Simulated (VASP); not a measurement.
TaSi2, 9 atoms in the cell. Symmetry: C222, No. 21, orthorhombic system. The conventional cell has a = 4.852 Å, b = 8.279 Å, c = 6.555 Å, α = 90.00°, β = 90.00°, γ = 90.00°. Ta (site symmetry 222) has 10 Si at 2.61 to 2.83 Å and 4 Ta at 3.24 Å within 3.4 Å. Within 3.4 Å of Ta (site symmetry 2) lie 10 Si at 2.60 to 2.86 Å and 4 Ta at 3.24 to 3.26 Å. Within 3.4 Å of Si (site symmetry 2) lie 9 Si at 2.56 to 3.34 Å and 5 Ta at 2.61 to 2.83 Å. Within 3.4 Å of Si (site symmetry 1) lie 9 Si at 2.55 to 3.36 Å and 5 Ta at 2.60 to 2.86 Å.  This cell differs from its parent crystal: strain +0.0150 x Voigt [1, 0, 0, 0, 0, 0].

| Item | Value |
| --- | --- |
| Program | VASP 6.6.1 |
| Task | single point |
| Functional | r2SCAN |
| Potentials or basis | VASP PAW PBE potentials, release 64 (Ta_pv, Si) |
| Cutoff | 520 eV |
| k mesh | 12 × 12 × 6 |
| Occupations | gaussian, width 0.15 eV |
| Spin | no spin polarisation |
| Dipole correction | no |
| Further INCAR settings | ALGO = Normal; EDIFF = 1e-06; NBANDS = 38 |

Potentials or basis: VASP PAW PBE potentials, release 64 (Ta_pv, Si).

Command:

```console
$ cat potpaw_PBE.64/Ta_pv/POTCAR potpaw_PBE.64/Si/POTCAR > POTCAR
$ cp INCAR.step1 INCAR
$ mpirun -np 4 vasp_std > vasp.out
$ cp INCAR.step2 INCAR
$ mpirun -np 4 vasp_std > vasp.out
```

Hardware: 4 MPI ranks on Oxide Virtual Turin-like Processor (shared host).

Question: How long does it take, and how much memory?

Answer: Wall time 19 min on 4 MPI ranks on Oxide Virtual Turin-like Processor (shared host), peak memory 0.71 GiB a rank. Counts: k points 172.
